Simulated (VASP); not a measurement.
Set up this calculation in VASP 6.6.1, as the native input.

| Property | Result |
| --- | --- |
| Task | single point |
| Functional | PBE |
| Potentials or basis | VASP PAW PBE potentials, release 64 (O, H, C) |
| Cutoff | 520 eV |
| k mesh | 1 × 1 × 1 |
| Occupations | fermi-dirac, width 0.02 eV |
| Spin | no spin polarisation |
| Dipole correction | no |
| Further INCAR settings | ALGO = Normal; EDIFF = 1e-06; NBANDS = 60 |

The structure of H20CO9 lies in POSCAR:

```
H20CO9
1.0
    6.7459970000      0.0000000000      0.0000000000
    0.0000000000      6.7459970000      0.0000000000
    0.0000000000      0.0000000000      6.7459970000
O H C
9 20 1
Direct
    0.5314559138      0.4104211727      0.7206495941
    0.5249483509      0.5579605209      0.1192410847
    0.1325675063      0.5341389864      0.7014974955
    0.4423067487      0.7388678056      0.5017197606
    0.6842428184     -0.0972428538      0.0490068406
    0.9810558765      1.0154614655      0.3794843075
   -0.0306552167      0.4259414880      0.3310555875
    0.8182630381      0.1331900978      0.7461313724
    0.1569078670     -0.1044619498     -0.0156833749
    0.5180257270      0.5320933288      0.6330717313
    0.3889417680      0.3861549301      0.7342576642
    0.5911357506      0.6922327419      0.0939668369
    0.5051884844      0.5035578877     -0.0180699754
    0.0995701599      0.6668399052      0.6498224058
   -0.0001185888      0.4812483611      0.7174328717
    0.4156094348      0.6524017132      0.3932109664
    0.4935519538      0.8682630603      0.4591018941
    0.7273646875     -0.0659057512      0.1880522627
    0.7651500586     -0.0125555941     -0.0495553141
    1.0626153554      1.1364517357      0.3550401816
    1.0470653930      0.9176849619      0.2881560724
    0.0763415697      0.4658466347      0.2361252162
   -0.1516010161      0.4151943738      0.2621109971
    0.7137862647      0.2087015455      0.7016605551
    0.8865109190      0.0714497798      0.6339166768
    0.2141714561      0.1612956543     -0.1904833340
    0.2466647999     -0.2148385183     -0.0306996875
    0.3165581010      0.1388971860      0.0703083621
    0.4228285308      0.0030536628     -0.1356063455
    0.2860511204      0.0611177266     -0.0767269834
```

The input as run:

INCAR

```
SYSTEM = H20CO9
ALGO     = Normal         ! electronic algorithm
EDIFF    = 1E-6           ! SCF threshold, eV
ENCUT    = 520            ! plane-wave cutoff, eV
GGA      = PE             ! functional
GGA_COMPAT= .FALSE.      
ISIF     = 2              ! what is computed and relaxed
ISMEAR   = -1             ! smearing method
LASPH    = .TRUE.         ! aspherical terms in the spheres
LCHARG   = .FALSE.        ! write CHGCAR
LREAL    = .FALSE.        ! projectors in reciprocal space
LWAVE    = .FALSE.        ! write WAVECAR
NBANDS   = 60             ! bands
NELM     = 120            ! most SCF steps
PREC     = Accurate       ! precision mode
SIGMA    = 0.02           ! smearing width, eV
```

KPOINTS

```
k-points
0
G
  1 1 1
  0 0 0
```

Potentials or basis: VASP PAW PBE potentials, release 64 (O, H, C).

Launch:

```console
$ cat potpaw_PBE.64/O/POTCAR potpaw_PBE.64/H/POTCAR potpaw_PBE.64/C/POTCAR > POTCAR
$ mpirun -np 1 vasp_gam > vasp.out
```

Results of the run:

```
Pressure      : -0.2 GPa
Largest force : 3.886 eV/Å
```

Caveat: the k points lie up to 0.93 Å⁻¹ apart, too coarse for converged energies, forces and pressures; the atoms stand as in a frame of molecular dynamics.

Run time: 82 s on 1 thread of Intel Xeon 8259CL (shared host), peak memory 0.32 GiB.
